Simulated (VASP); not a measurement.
# Ho (Im-3m) in VASP: single point with LDA

Aim: the single point of Ho with LDA.

Program: VASP 6.6.1. These are calculated values, not measurements. Logs are shortened: lines on timing, memory, paths and dates and some standing lists are left out, and cuts for length are marked.

## Step 1: The cell of the first run

Symmetry: Im-3m, No. 229, cubic system. The conventional cell has a = 3.981 Å, b = 3.981 Å, c = 3.981 Å, α = 90.00°, β = 90.00°, γ = 90.00°. Ho (site symmetry m-3m) has 14 Ho at 3.45 to 3.98 Å within 4.5 Å.

This isn't the form of Ho at room conditions, which is hcp.

## Step 2: Single point, LDA, collinear spin, ferromagnetic start

INCAR

```
SYSTEM = Ho
PREC = Accurate
ENCUT = 600
EDIFF = 1E-6
ISMEAR = -1
SIGMA = 0.15
LREAL = .FALSE.
LASPH = .TRUE.
NELM = 200
ALGO = Normal
ISIF = 2
LWAVE = .FALSE.
LCHARG = .TRUE.
ISPIN = 2
MAGMOM = 5.2
LORBIT = 11
LMAXMIX = 6
GGA = CA
LELF = .TRUE.
LVHAR = .TRUE.
NBANDS = 20
GGA_COMPAT = .FALSE.
```

KPOINTS

```
Automatic mesh
0
G
  11 11 11
  0 0 0
```

POSCAR

```
Ho
1.0
   -1.9905175100      1.9905175100      1.9905175100
    1.9905175100     -1.9905175100      1.9905175100
    1.9905175100      1.9905175100     -1.9905175100
Ho
1
Direct
    0.0000000000      0.0000000000      0.0000000000
```

Potentials or basis: VASP PAW PBE potentials, release 64 (Ho).

The run is started by

```bash
$ cat potpaw_PBE.64/Ho/POTCAR > POTCAR
$ mpirun -np 1 vasp_std > vasp.out
```

OUTCAR:

```text
SYSTEM = Ho
   PREC = Accurate
   ENCUT = 600
   EDIFF = 1E-6
   ISMEAR = -1
   LREAL = .FALSE.
   LASPH = .TRUE.
   NELM = 200
   ISIF = 2
   ISPIN = 2
   LORBIT = 11
   GGA = CA

 ion  position               nearest neighbor table
   1  0.000  0.000  0.000-

  LATTYP: Found a body centered cubic cell.
 ALAT       =     3.9810350200

  Lattice vectors:

 A1 = (  -1.9905175100,   1.9905175100,   1.9905175100)
 A2 = (   1.9905175100,  -1.9905175100,   1.9905175100)
 A3 = (   1.9905175100,   1.9905175100,  -1.9905175100)

Analysis of symmetry for initial positions (statically):
=====================================================================
 Subroutine PRICEL returns:
 Original cell was already a primitive cell.

 Routine SETGRP: Setting up the symmetry group for a
 body centered cubic supercell.

 Subroutine GETGRP returns: Found 48 space group operations
 (whereof 48 operations were pure point group operations)
 out of a pool of 48 trial point group operations.

The static configuration has the point symmetry O_h .

Analysis of symmetry for dynamics (positions and initial velocities):
=====================================================================
 Subroutine PRICEL returns:
 Original cell was already a primitive cell.

 Routine SETGRP: Setting up the symmetry group for a
 body centered cubic supercell.

 Subroutine GETGRP returns: Found 48 space group operations
 (whereof 48 operations were pure point group operations)
 out of a pool of 48 trial point group operations.

The dynamic configuration has the point symmetry O_h .

Analysis of structural, dynamic, and magnetic symmetry:
=====================================================================
 Subroutine PRICEL returns:
 Original cell was already a primitive cell.

 Routine SETGRP: Setting up the symmetry group for a
 body centered cubic supercell.

 Subroutine GETGRP returns: Found 48 space group operations
 (whereof 48 operations were pure point group operations)
 out of a pool of 48 trial point group operations.

The overall configuration has the point symmetry O_h .

 Subroutine INISYM returns: Found 48 space group operations
 (whereof 48 operations are pure point group operations),
 and found     1 'primitive' translations

----------------------------------------------------------------------------------------

                                     Primitive cell

  volume of cell :      31.5470

  direct lattice vectors                    reciprocal lattice vectors
    -1.990517510  1.990517510  1.990517510     0.000000000  0.251190958  0.251190958
     1.990517510 -1.990517510  1.990517510     0.251190958  0.000000000  0.251190958
     1.990517510  1.990517510 -1.990517510     0.251190958  0.251190958  0.000000000

  length of vectors
     3.447677461  3.447677461  3.447677461     0.355237659  0.355237659  0.355237659

  position of ions in fractional coordinates (direct lattice)
     0.000000000  0.000000000  0.000000000

  ion indices of the primitive-cell ions
   primitive index   ion index
                 1           1

----------------------------------------------------------------------------------------

 KPOINTS: Automatic mesh

Automatic generation of k-mesh.
 Grid dimensions read from file:
 generate k-points for:   11   11   11

 Generating k-lattice:

  Cartesian coordinates                     Fractional coordinates (reciprocal lattice)
     0.000000000  0.022835542  0.022835542     0.090909091  0.000000000  0.000000000
     0.022835542  0.000000000  0.022835542     0.000000000  0.090909091  0.000000000
     0.022835542  0.022835542  0.000000000     0.000000000  0.000000000  0.090909091

  Length of vectors
     0.032294333  0.032294333  0.032294333

  Shift w.r.t. Gamma in fractional coordinates (k-lattice)
     0.000000000  0.000000000  0.000000000

 Subroutine IBZKPT returns following result:
 ===========================================

 Found     56 irreducible k-points:

 Following reciprocal coordinates:
            Coordinates               Weight
  0.000000  0.000000  0.000000      1.000000
  0.090909  0.000000  0.000000     12.000000
  0.181818  0.000000  0.000000     12.000000
  0.272727  0.000000  0.000000     12.000000
  0.363636  0.000000  0.000000     12.000000
  0.454545  0.000000  0.000000     12.000000
[... 16 lines left out ...]
  0.272727  0.181818  0.090909     48.000000
  0.363636  0.181818  0.090909     24.000000
 [... further k-points ...]
   k-points           NKPTS =     56   k-points in BZ     NKDIM =     56   number of bands    NBANDS=     20
   number of dos      NEDOS =    301   number of ions     NIONS =      1
   total plane-waves  NPLWV =  21952
   dimension x,y,z NGX =    28 NGY =   28 NGZ =   28
   dimension x,y,z NGXF=    56 NGYF=   56 NGZF=   56
   ions per type =               1
   NGX,Y,Z   is equivalent  to a cutoff of  13.50, 13.50, 13.50 a.u.
   NGXF,Y,Z  is equivalent  to a cutoff of  27.00, 27.00, 27.00 a.u.
 SYSTEM =  Ho
   PREC   = accura    normal or accurate (medium, high low for compatibility)
   ISTART =      0    job   : 0-new  1-cont  2-samecut
   ICHARG =      2    charge: 1-file 2-atom 10-const
   ISPIN  =      2    spin polarized calculation?
   LNONCOLLINEAR =      F non collinear calculations
   LSORBIT =      F    spin-orbit coupling
   LASPH  =      T    aspherical Exc in radial PAW
   ENCUT  =  600.0 eV  44.10 Ry    6.64 a.u.   6.89  6.89  6.89*2*pi/ulx,y,z
   NELM   =    200;   NELMIN=  2; NELMDL= -5     # of ELM steps
   EDIFF  = 0.1E-05   stopping-criterion for ELM
   LREAL  =      F    real-space projection
   EDIFFG = 0.1E-04   stopping-criterion for IOM
   NSW    =      0    number of steps for IOM
   IBRION =     -1    ionic relax: 0-MD 1-quasi-New 2-CG
   NFREE  =      0    steps in history (QN), initial steepest desc. (CG)
   ISIF   =      2    stress and relaxation
   ISYM   =      2    0-nonsym 1-usesym 2-fastsym
   POTIM  = 0.5000    time-step for ionic-motion
   TEBEG  =    0.0;   TEEND  =   0.0 temperature during run
   PSTRESS=    0.0 pullay stress
   NELECT =      21.0000    total number of electrons
   NUPDOWN=      -1.0000    fix difference up-down
   EMIN   =  10.00;   EMAX   =-10.00  energy-range for DOS
   EFERMI =   0.00;   METHOD = LEGACY
   ISMEAR =    -1;   SIGMA  =   0.15  broadening in eV -4-tet -1-fermi 0-gaus
   EFERMI_NEDOS =   21; number of points for ismear=-14 and -15
   IALGO  =     38    algorithm
   IMIX   =      4    mixing-type and parameters
     AMIX     =   0.40;   BMIX     =  1.00
     AMIX_MAG =   1.60;   BMIX_MAG =  1.00
  volume/ion in A,a.u.               =      31.55       212.89
  Fermi-wavevector in a.u.,A,eV,Ry     =   1.429427  2.701225 27.800255  2.043261
  Thomas-Fermi vector in A             =   2.549382
   LORBIT       =     11    0 simple, 1 ext, 2 COOP (PROOUT), +10 PAW based schemes
   GGA     = CA    functional components
   LHFCALC =     F    Hartree Fock is set to
   AEXX    =    0.0000 exact exchange contribution
   IVDW    =     0    specifies the selected vdW correction
   LEPSILON=     F    determine dielectric tensor
   LRPA    =     F    only Hartree local field effects (RPA)
 spin polarized calculation
  energy-cutoff  :      600.00
  volume of cell :       31.55
 maximum number of plane-waves:      1063
   NGX = 13   NGY = 13   NGZ = 13

 number of electron      20.9999997 magnetization       3.3877643

 Free energy of the ion-electron system (eV)
  ---------------------------------------------------
  ext. energy  EPLUGINS =         0.00000000
  ---------------------------------------------------
  free energy    TOTEN  =        -6.83966996 eV

  energy without entropy =       -6.11485244  energy(sigma->0) =       -6.47726120

 E-fermi :   2.2934     XC(G=0): -10.3913

 val. band max:        2.2921173969   @ k =   0.2727   0.0000   0.0000
 cond. band min:       2.2941872747   @ k =   0.2727   0.1818   0.0909
 fundamental gap:      0.0020698778
 Fermi energy:         2.2934413974

 spin component 1

 k-point     1 :       0.0000    0.0000    0.0000
  band No.  band energies     occupation
      1     -45.5059      1.00000
      2     -20.3640      1.00000
      3     -20.3640      1.00000
      4     -20.3640      1.00000
      5      -2.8382      1.00000
      6      -0.2339      1.00000
[... 12 lines left out ...]
     19      13.5770      0.00000
     20      13.5770      0.00000

 k-point     2 :       0.0909    0.0000    0.0000
  band No.  band energies     occupation
      1     -45.5016      1.00000
      2     -20.4211      1.00000
      3     -20.3816      1.00000
      4     -20.3643      1.00000
      5      -2.5964      1.00000
      6      -0.2307      1.00000
[... 12 lines left out ...]
     19      14.0214      0.00000
     20      14.2741      0.00000

 k-point     3 :       0.1818    0.0000    0.0000
  band No.  band energies     occupation
      1     -45.4899      1.00000
      2     -20.5707      1.00000
      3     -20.4285      1.00000
      4     -20.3651      1.00000
      5      -1.9238      1.00000
      6      -0.2246      1.00000
[... 12 lines left out ...]
     19      15.2423      0.00000
     20      15.3516      0.00000

 k-point     4 :       0.2727    0.0000    0.0000
  band No.  band energies     occupation
      1     -45.4745      1.00000
      2     -20.7595      1.00000
      3     -20.4892      1.00000
      4     -20.3662      1.00000
      5      -0.9960      1.00000
      6      -0.2233      1.00000
[... 429 lines left out ...]
 k-point    23 :       0.2727    0.1818    0.0909
  band No.  band energies     occupation
      1     -45.4513      1.00000
      2     -20.9149      1.00000
      3     -20.6227      1.00000
      4     -20.4683      1.00000
      5      -0.2208      1.00000
      6      -0.1995      1.00000
[... 12 lines left out ...]
     19      12.8904      0.00000
     20      13.6676      0.00000

 k-point    24 :       0.3636    0.1818    0.0909
  band No.  band energies     occupation
      1     -45.4482      1.00000
      2     -20.9163      1.00000
      3     -20.6676      1.00000
      4     -20.4727      1.00000
      5      -0.2132      1.00000
      6      -0.2019      1.00000
[... 12 lines left out ...]
     19      12.4804      0.00000
     20      13.5816      0.00000

 [... further k-points ...]

 spin component 2

 k-point     1 :       0.0000    0.0000    0.0000
  band No.  band energies     occupation
      1     -44.1525      1.00000
      2     -19.3712      1.00000
      3     -19.3712      1.00000
      4     -19.3712      1.00000
      5      -2.7490      1.00000
      6       2.1446      0.72953
[... 12 lines left out ...]
     19      13.6998      0.00000
     20      13.6998      0.00000

 k-point     2 :       0.0909    0.0000    0.0000
  band No.  band energies     occupation
      1     -44.1476      1.00000
      2     -19.4352      1.00000
      3     -19.3906      1.00000
      4     -19.3716      1.00000
      5      -2.5011      1.00000
      6       2.1394      0.73631
[... 12 lines left out ...]
     19      14.1472      0.00000
     20      14.4341      0.00000

 k-point     3 :       0.1818    0.0000    0.0000
  band No.  band energies     occupation
      1     -44.1345      1.00000
      2     -19.6024      1.00000
      3     -19.4423      1.00000
      4     -19.3728      1.00000
      5      -1.8142      1.00000
      6       2.1261      0.75316
[... 12 lines left out ...]
     19      15.3763      0.00000
     20      15.6310      0.00000

 k-point     4 :       0.2727    0.0000    0.0000
  band No.  band energies     occupation
      1     -44.1172      1.00000
      2     -19.8122      1.00000
      3     -19.5089      1.00000
      4     -19.3743      1.00000
      5      -0.8725      1.00000
      6       2.1199      0.76074
[... 429 lines left out ...]
 k-point    23 :       0.2727    0.1818    0.0909
  band No.  band energies     occupation
      1     -44.0911      1.00000
      2     -19.9836      1.00000
      3     -19.6587      1.00000
      4     -19.4880      1.00000
      5       1.2444      0.99908
      6       2.1531      0.71823
[... 12 lines left out ...]
     19      13.1425      0.00000
     20      14.0056      0.00000

 k-point    24 :       0.3636    0.1818    0.0909
  band No.  band energies     occupation
      1     -44.0876      1.00000
      2     -19.9853      1.00000
      3     -19.7083      1.00000
      4     -19.4931      1.00000
      5       1.4485      0.99643
      6       2.1624      0.70549
[... 12 lines left out ...]
     19      12.7375      0.00000
     20      13.9447      0.00000

 [... further k-points ...]

------------------------ aborting loop because EDIFF is reached ----------------------------------------

  FORCE on cell =-STRESS in cart. coord.  units (eV):
  Direction    XX          YY          ZZ          XY          YZ          ZX
  --------------------------------------------------------------------------------------
  -------------------------------------------------------------------------------------
  Total       -0.4800324     -0.4800324     -0.4800324      0.0000000      0.0000000      0.0000000
  in kB      -24.3794055    -24.3794055    -24.3794055      0.0000000      0.0000000      0.0000000
  external PRESSURE =     -24.3794055 kB  Pullay stress =       0.0000000 kB

 VOLUME and BASIS-vectors are now :
 -----------------------------------------------------------------------------
  energy-cutoff  :      600.00
  volume of cell :       31.55
      direct lattice vectors                 reciprocal lattice vectors
    -1.990517510  1.990517510  1.990517510     0.000000000  0.251190958  0.251190958
     1.990517510 -1.990517510  1.990517510     0.251190958  0.000000000  0.251190958
     1.990517510  1.990517510 -1.990517510     0.251190958  0.251190958  0.000000000

 POSITION                                       TOTAL-FORCE (eV/Angst)
 -----------------------------------------------------------------------------------
      0.00000      0.00000      0.00000         0.000000     -0.000000      0.000000
 -----------------------------------------------------------------------------------
    total drift:                               -0.000000     -0.000000     -0.000000

  FREE ENERGIE OF THE ION-ELECTRON SYSTEM (eV)
  ---------------------------------------------------
  free  energy   TOTEN  =        -6.8396699565 eV

  energy  without entropy=       -6.1148524418  energy(sigma->0) =       -6.47726120

 total charge

# of ion       s       p       d       f       tot
--------------------------------------------------
    1        2.124   5.685   0.403  10.363  18.576

 magnetization (x)

# of ion       s       p       d       f       tot
--------------------------------------------------
    1        0.004  -0.027   0.001   3.410   3.388
```

Wall time 2.8 min (1 thread of Intel Xeon 8481C, shared host); peak memory 0.21 GiB.

Results:

| Property | Result |
| --- | --- |
| Free energy | -6.8397 eV |
| Pressure | -2.4 GPa |
| Net moment | 3.39 μB per cell |
| Site moments | Ho +3.39 μB |
| Valence electrons inside the program's atomic spheres | Ho 18.58 |

Caveat: the magnetic or orbital state may not be the lowest; the PAW data sets were made with another functional, which shifts forces and pressure a little; spin-orbit coupling is left out, which moves the levels of the heavy elements; semilocal functionals describe open f shells poorly, which spoils levels, moments and volumes. The state reached can hang on the start; a lower one may exist.
